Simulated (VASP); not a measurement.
# Rb3Pt (Fm-3m) in VASP: further runs

Runs on Rb3Pt. Level: PBE. Tasks: single point, relaxation of cell and atoms.

All numbers are computed with VASP 6.6.1; they aren't measurements. Logs are shortened: lines on timing, memory, paths and dates and some standing lists are left out, and cuts for length are marked.

## Step 1: The cell of the first run

The structure is cubic, space group Fm-3m (No. 225). Conventional cell: a = 8.626 Å, b = 8.626 Å, c = 8.626 Å, α = 90.00°, β = 90.00°, γ = 90.00°. Pt (site symmetry m-3m) has 14 Rb at 3.74 to 4.31 Å within 4.9 Å. Within 4.9 Å of Rb (site symmetry m-3m) lie 8 Rb at 3.74 Å and 6 Pt at 4.31 Å. Rb (site symmetry -43m) has 4 Pt at 3.74 Å and 10 Rb at 3.74 to 4.31 Å within 4.9 Å.

## Step 2: Single point, PBE

Input file INCAR:

```
PREC     = Accurate       # precision mode
ENCUT    = 500            # plane-wave cutoff, eV
EDIFF    = 1E-6           # SCF threshold, eV
ISMEAR   = 1              # smearing method
SIGMA    = 0.05           # smearing width, eV
LREAL    = F              # projectors in reciprocal space
LASPH    = T              # aspherical terms in the spheres
NELM     = 120            # most SCF steps
ALGO     = Normal         # electronic algorithm
ISIF     = 2              # what is computed and relaxed
LWAVE    = F              # write WAVECAR
LCHARG   = T              # write CHGCAR
GGA      = PE             # functional
LELF     = T              # ELF
LVHAR    = T            
NBANDS   = 26             # bands
GGA_COMPAT= F
```

Input file KPOINTS:

```
Automatic mesh
0
Gamma
  5 5 5
```

Input file POSCAR:

```
Rb3Pt
1.0
    0.0000000000      4.3128626163      4.3128626163
    4.3128626163      0.0000000000      4.3128626163
    4.3128626163      4.3128626163      0.0000000000
Pt Rb
1 3
Direct
    0.0000000000      0.0000000000      0.0000000000
    0.5000000000      0.5000000000      0.5000000000
    0.2500000000      0.2500000000      0.2500000000
    0.7500000000      0.7500000000      0.7500000000
```

Potentials or basis: VASP PAW PBE potentials, release 64 (Pt, Rb_sv).

Command:

```sh
cat potpaw_PBE.64/Pt/POTCAR potpaw_PBE.64/Rb_sv/POTCAR > POTCAR
mpirun -np 1 vasp_std > vasp.out
```

OUTCAR:

```text
PREC = Accurate
   ENCUT = 500
   EDIFF = 1E-6
   ISMEAR = 1
   LREAL = F
   LASPH = T
   NELM = 120
   ISIF = 2
   GGA = PE

 ion  position               nearest neighbor table
   1  0.000  0.000  0.000-   4 3.74   4 3.74   4 3.74   3 3.74   4 3.74   3 3.74   3 3.74   3 3.74
                             2 4.31   2 4.31   2 4.31   2 4.31   2 4.31   2 4.31
   2  0.500  0.500  0.500-   3 3.74   3 3.74   3 3.74   3 3.74   4 3.74   4 3.74   4 3.74   4 3.74
                             1 4.31   1 4.31   1 4.31   1 4.31   1 4.31   1 4.31
   3  0.250  0.250  0.250-   1 3.74   1 3.74   1 3.74   1 3.74   2 3.74   2 3.74   2 3.74   2 3.74
                             4 4.31   4 4.31   4 4.31   4 4.31   4 4.31   4 4.31
   4  0.750  0.750  0.750-   2 3.74   2 3.74   2 3.74   1 3.74   2 3.74   1 3.74   1 3.74   1 3.74
                             3 4.31   3 4.31   3 4.31   3 4.31   3 4.31   3 4.31

  LATTYP: Found a face centered cubic cell.
 ALAT       =     8.6257252326

  Lattice vectors:

 A1 = (   0.0000000000,   4.3128626163,   4.3128626163)
 A2 = (   4.3128626163,   0.0000000000,   4.3128626163)
 A3 = (   4.3128626163,   4.3128626163,   0.0000000000)

Analysis of symmetry for initial positions (statically):
=====================================================================
 Subroutine PRICEL returns:
 Original cell was already a primitive cell.

 Routine SETGRP: Setting up the symmetry group for a
 face centered cubic supercell.

 Subroutine GETGRP returns: Found 48 space group operations
 (whereof 48 operations were pure point group operations)
 out of a pool of 48 trial point group operations.

The static configuration has the point symmetry O_h .

Analysis of symmetry for dynamics (positions and initial velocities):
=====================================================================
 Subroutine PRICEL returns:
 Original cell was already a primitive cell.

 Routine SETGRP: Setting up the symmetry group for a
 face centered cubic supercell.

 Subroutine GETGRP returns: Found 48 space group operations
 (whereof 48 operations were pure point group operations)
 out of a pool of 48 trial point group operations.

The dynamic configuration has the point symmetry O_h .

 Subroutine INISYM returns: Found 48 space group operations
 (whereof 48 operations are pure point group operations),
 and found     1 'primitive' translations

----------------------------------------------------------------------------------------

                                     Primitive cell

  volume of cell :     160.4453

  direct lattice vectors                    reciprocal lattice vectors
     0.000000000  4.312862616  4.312862616    -0.115932281  0.115932281  0.115932281
     4.312862616  0.000000000  4.312862616     0.115932281 -0.115932281  0.115932281
     4.312862616  4.312862616  0.000000000     0.115932281  0.115932281 -0.115932281

  length of vectors
     6.099308805  6.099308805  6.099308805     0.200800601  0.200800601  0.200800601

  position of ions in fractional coordinates (direct lattice)
     0.000000000  0.000000000  0.000000000
     0.500000000  0.500000000  0.500000000
     0.250000000  0.250000000  0.250000000
     0.750000000  0.750000000  0.750000000

  ion indices of the primitive-cell ions
   primitive index   ion index
                 1           1
                 2           2
                 3           3
                 4           4

----------------------------------------------------------------------------------------

 KPOINTS: Automatic mesh

Automatic generation of k-mesh.
 Grid dimensions read from file:
 generate k-points for:    5    5    5

 Generating k-lattice:

  Cartesian coordinates                     Fractional coordinates (reciprocal lattice)
    -0.023186456  0.023186456  0.023186456     0.200000000  0.000000000  0.000000000
     0.023186456 -0.023186456  0.023186456     0.000000000  0.200000000  0.000000000
     0.023186456  0.023186456 -0.023186456     0.000000000  0.000000000  0.200000000

  Length of vectors
     0.040160120  0.040160120  0.040160120

  Shift w.r.t. Gamma in fractional coordinates (k-lattice)
     0.000000000  0.000000000  0.000000000

 Subroutine IBZKPT returns following result:
 ===========================================

 Found     10 irreducible k-points:

 Following reciprocal coordinates:
            Coordinates               Weight
  0.000000  0.000000  0.000000      1.000000
  0.200000  0.000000  0.000000      8.000000
  0.400000  0.000000  0.000000      8.000000
  0.200000  0.200000  0.000000      6.000000
  0.400000  0.200000  0.000000     24.000000
 -0.400000  0.200000  0.000000     24.000000
 -0.200000  0.200000  0.000000     12.000000
  0.400000  0.400000  0.000000      6.000000
 -0.400000  0.400000  0.000000     12.000000
 -0.400000  0.400000  0.200000     24.000000
   k-points           NKPTS =     10   k-points in BZ     NKDIM =     10   number of bands    NBANDS=     26
   number of dos      NEDOS =    301   number of ions     NIONS =      4
   total plane-waves  NPLWV = 110592
   dimension x,y,z NGX =    48 NGY =   48 NGZ =   48
   dimension x,y,z NGXF=    96 NGYF=   96 NGZF=   96
   ions per type =               1   3
   NGX,Y,Z   is equivalent  to a cutoff of  13.08, 13.08, 13.08 a.u.
   NGXF,Y,Z  is equivalent  to a cutoff of  26.17, 26.17, 26.17 a.u.
 SYSTEM =  unknown system
   PREC   = accura    normal or accurate (medium, high low for compatibility)
   ISTART =      0    job   : 0-new  1-cont  2-samecut
   ICHARG =      2    charge: 1-file 2-atom 10-const
   ISPIN  =      1    spin polarized calculation?
   LNONCOLLINEAR =      F non collinear calculations
   LSORBIT =      F    spin-orbit coupling
   LASPH  =      T    aspherical Exc in radial PAW
   ENCUT  =  500.0 eV  36.75 Ry    6.06 a.u.  11.12 11.12 11.12*2*pi/ulx,y,z
   NELM   =    120;   NELMIN=  2; NELMDL= -5     # of ELM steps
   EDIFF  = 0.1E-05   stopping-criterion for ELM
   LREAL  =      F    real-space projection
   EDIFFG = 0.1E-04   stopping-criterion for IOM
   NSW    =      0    number of steps for IOM
   IBRION =     -1    ionic relax: 0-MD 1-quasi-New 2-CG
   NFREE  =      0    steps in history (QN), initial steepest desc. (CG)
   ISIF   =      2    stress and relaxation
   ISYM   =      2    0-nonsym 1-usesym 2-fastsym
   POTIM  = 0.5000    time-step for ionic-motion
   TEBEG  =    0.0;   TEEND  =   0.0 temperature during run
   PSTRESS=    0.0 pullay stress
   NELECT =      37.0000    total number of electrons
   NUPDOWN=      -1.0000    fix difference up-down
   EMIN   =  10.00;   EMAX   =-10.00  energy-range for DOS
   EFERMI =   0.00;   METHOD = LEGACY
   ISMEAR =     1;   SIGMA  =   0.05  broadening in eV -4-tet -1-fermi 0-gaus
   EFERMI_NEDOS =   21; number of points for ismear=-14 and -15
   IALGO  =     38    algorithm
   IMIX   =      4    mixing-type and parameters
     AMIX     =   0.40;   BMIX     =  1.00
     AMIX_MAG =   1.60;   BMIX_MAG =  1.00
  volume/ion in A,a.u.               =      40.11       270.68
  Fermi-wavevector in a.u.,A,eV,Ry     =   1.003922  1.897137 13.712747  1.007859
  Thomas-Fermi vector in A             =   2.136504
   LORBIT       =      0    0 simple, 1 ext, 2 COOP (PROOUT), +10 PAW based schemes
   GGA     = PE    functional components
   LHFCALC =     F    Hartree Fock is set to
   AEXX    =    0.0000 exact exchange contribution
   IVDW    =     0    specifies the selected vdW correction
   LEPSILON=     F    determine dielectric tensor
   LRPA    =     F    only Hartree local field effects (RPA)
 non-spin polarized calculation
 Methfessel and Paxton  Order N= 1 SIGMA  =   0.05
  energy-cutoff  :      500.00
  volume of cell :      160.45
 maximum number of plane-waves:      4088
 NGX is ok and might be reduce to    48

 number of electron      37.0000001 magnetization

 Free energy of the ion-electron system (eV)
  ---------------------------------------------------
  ext. energy  EPLUGINS =         0.00000000
  ---------------------------------------------------
  free energy    TOTEN  =        -8.03437051 eV

  energy without entropy =       -8.03534109  energy(sigma->0) =       -8.03469403

 E-fermi :   2.2865     XC(G=0):  -7.8592

 val. band max:        2.1071242882   @ k =   0.4000   0.2000   0.0000
 cond. band min:       2.3169957950   @ k =  -0.4000   0.4000   0.0000
 fundamental gap:      0.2098715068
 Fermi energy:         2.2864656637

 k-point     1 :       0.0000    0.0000    0.0000
  band No.  band energies     occupation
      1     -26.9868      2.00000
      2     -26.1251      2.00000
      3     -26.0991      2.00000
      4     -11.1572      2.00000
      5     -11.1572      2.00000
      6     -11.1572      2.00000
[... 18 lines left out ...]
     25       5.5684      0.00000
     26       5.5684      0.00000

 k-point     2 :       0.2000    0.0000    0.0000
  band No.  band energies     occupation
      1     -26.9850      2.00000
      2     -26.1240      2.00000
      3     -26.1024      2.00000
      4     -11.1710      2.00000
      5     -11.1710      2.00000
      6     -11.1674      2.00000
[... 18 lines left out ...]
     25       5.4833      0.00000
     26       5.4833      0.00000

 k-point     3 :       0.4000    0.0000    0.0000
  band No.  band energies     occupation
      1     -26.9820      2.00000
      2     -26.1193      2.00000
      3     -26.1104      2.00000
      4     -11.1921      2.00000
      5     -11.1921      2.00000
      6     -11.1747      2.00000
[... 166 lines left out ...]
 k-point     9 :      -0.4000    0.4000    0.0000
  band No.  band energies     occupation
      1     -26.9798      2.00000
      2     -26.1197      2.00000
      3     -26.1125      2.00000
      4     -11.2360      2.00000
      5     -11.2335      2.00000
      6     -11.1307      2.00000
[... 18 lines left out ...]
     25       5.7232      0.00000
     26       6.1032      0.00000

 k-point    10 :      -0.4000    0.4000    0.2000
  band No.  band energies     occupation
      1     -26.9802      2.00000
      2     -26.1185      2.00000
      3     -26.1133      2.00000
      4     -11.2404      2.00000
      5     -11.1956      2.00000
      6     -11.1589      2.00000
[... 18 lines left out ...]
     25       5.6333      0.00000
     26       6.1144      0.00000

------------------------ aborting loop because EDIFF is reached ----------------------------------------

  FORCE on cell =-STRESS in cart. coord.  units (eV):
  Direction    XX          YY          ZZ          XY          YZ          ZX
  --------------------------------------------------------------------------------------
  -------------------------------------------------------------------------------------
  Total        0.0398030      0.0398030      0.0398030     -0.0000000     -0.0000000     -0.0000000
  in kB        0.3974654      0.3974654      0.3974654     -0.0000000     -0.0000000     -0.0000000
  external PRESSURE =       0.3974654 kB  Pullay stress =       0.0000000 kB

 VOLUME and BASIS-vectors are now :
 -----------------------------------------------------------------------------
  energy-cutoff  :      500.00
  volume of cell :      160.45
      direct lattice vectors                 reciprocal lattice vectors
     0.000000000  4.312862616  4.312862616    -0.115932281  0.115932281  0.115932281
     4.312862616  0.000000000  4.312862616     0.115932281 -0.115932281  0.115932281
     4.312862616  4.312862616  0.000000000     0.115932281  0.115932281 -0.115932281

 POSITION                                       TOTAL-FORCE (eV/Angst)
 -----------------------------------------------------------------------------------
      0.00000      0.00000      0.00000        -0.000000      0.000000      0.000000
      4.31286      4.31286      4.31286        -0.000000      0.000000      0.000000
      2.15643      2.15643      2.15643        -0.000000     -0.000000     -0.000000
      6.46929      6.46929      6.46929         0.000000      0.000000      0.000000
 -----------------------------------------------------------------------------------
    total drift:                               -0.000000     -0.000000     -0.000000

  FREE ENERGIE OF THE ION-ELECTRON SYSTEM (eV)
  ---------------------------------------------------
  free  energy   TOTEN  =        -8.0343705069 eV

  energy  without entropy=       -8.0353410885  energy(sigma->0) =       -8.03469403
```

It took 64 s on 1 thread of AMD EPYC 7R43 (Zen 3), shared host; peak memory 0.28 GiB.

Results:

| Quantity | Value |
| --- | --- |
| Free energy | -8.0344 eV |
| Pressure | 0.0 GPa |
| Band gap on the k mesh | zero (an odd number of electrons rules out a gap without spin polarisation) |

Caveat: spin-orbit coupling is left out, which moves the levels of the heavy elements.

## Step 3: Relaxation of cell and atoms, PBE

This run uses another cell than the first one, of 41.58 Å³/atom.

Input file INCAR:

```
SYSTEM = Rb3Pt
  PREC = Accurate
  ENCUT = 500
  EDIFF = 1E-7
  ISMEAR = 1
  SIGMA = 0.05
  LREAL = .False.
  LASPH = .True.
  NELM = 120
  ALGO = Normal
  ISIF = 3
  LWAVE = .False.
  LCHARG = .False.
  GGA = PE
  IBRION = 2
  NSW = 80
  EDIFFG = -0.03
  GGA_COMPAT = .False.
  NELMIN = 4
```

Input file KPOINTS:

```
regular mesh
0
Gamma
  5 5 5
  0 0 0
```

Input file POSCAR:

```
Rb3Pt
1.0
    0.0000000000      4.3650000000      4.3650000000
    4.3650000000      0.0000000000      4.3650000000
    4.3650000000      4.3650000000      0.0000000000
Pt Rb
1 3
Direct
    0.0000000000      0.0000000000      0.0000000000
    0.5000000000      0.5000000000      0.5000000000
    0.2500000000      0.2500000000      0.2500000000
    0.7500000000      0.7500000000      0.7500000000
```

Potentials or basis: VASP PAW PBE potentials, release 64 (Pt, Rb_sv).

Command:

```sh
cat potpaw_PBE.64/Pt/POTCAR potpaw_PBE.64/Rb_sv/POTCAR > POTCAR
mpirun -np 1 vasp_std > vasp.out
```

Run time: 2.3 min. Hardware: 1 thread of AMD EPYC 7R43 (Zen 3), shared host; peak memory 0.3 GiB.

Results (log left out):

* Free energy: -8.0351 eV
* Relaxed volume: 40.12 Å³/atom
* Relaxed cell: a = 6.100 Å, b = 6.100 Å, c = 6.100 Å, α = 60.00°, β = 60.00°, γ = 60.00°
* Space group after relaxing (to 0.1 Å): Fm-3m (No. 225)
* Energy gained by relaxing: 1.2 meV/atom
* Ionic steps: 3
* Pressure after relaxing: 0.0 GPa
* Band gap on the k mesh: zero (an odd number of electrons rules out a gap without spin polarisation)

The path:
| step | energy change (eV) | largest force (eV/Å) | pressure (GPa) | volume (Å³) |
| --- | --- | --- | --- | --- |
| 1 | 0.0000 | 0.0000 | -0.34 | 166.33 |
| 2 | -0.0026 | 0.0000 | -0.22 | 164.24 |
| 3 | -0.0049 | 0.0000 | 0.03 | 160.46 |

Final structure:
```xyz
4
Lattice="0.0000 4.3130 4.3130 4.3130 0.0000 4.3130 4.3130 4.3130 0.0000" Properties=species:S:1:pos:R:3 pbc="T T T"
Pt    0.0000    0.0000    0.0000
Rb    4.3130    4.3130    4.3130
Rb    2.1565    2.1565    2.1565
Rb    6.4695    6.4695    6.4695
```

Levels at points of the mesh, in eV from the Fermi level:
| k point | band 14 | band 15 | band 16 | band 17 | band 18 | band 19 | band 20 | band 21 | band 22 |
| --- | --- | --- | --- | --- | --- | --- | --- | --- | --- |
| (0.00, 0.00, 0.00) | -1.54 | -1.54 | -1.35 | -1.35 | -1.35 | 1.49 | 1.49 | 1.49 | 2.20 |

Caveat: spin-orbit coupling is left out, which moves the levels of the heavy elements.

The gap in the log of VASP goes by the Fermi energy; the results here count the filled bands.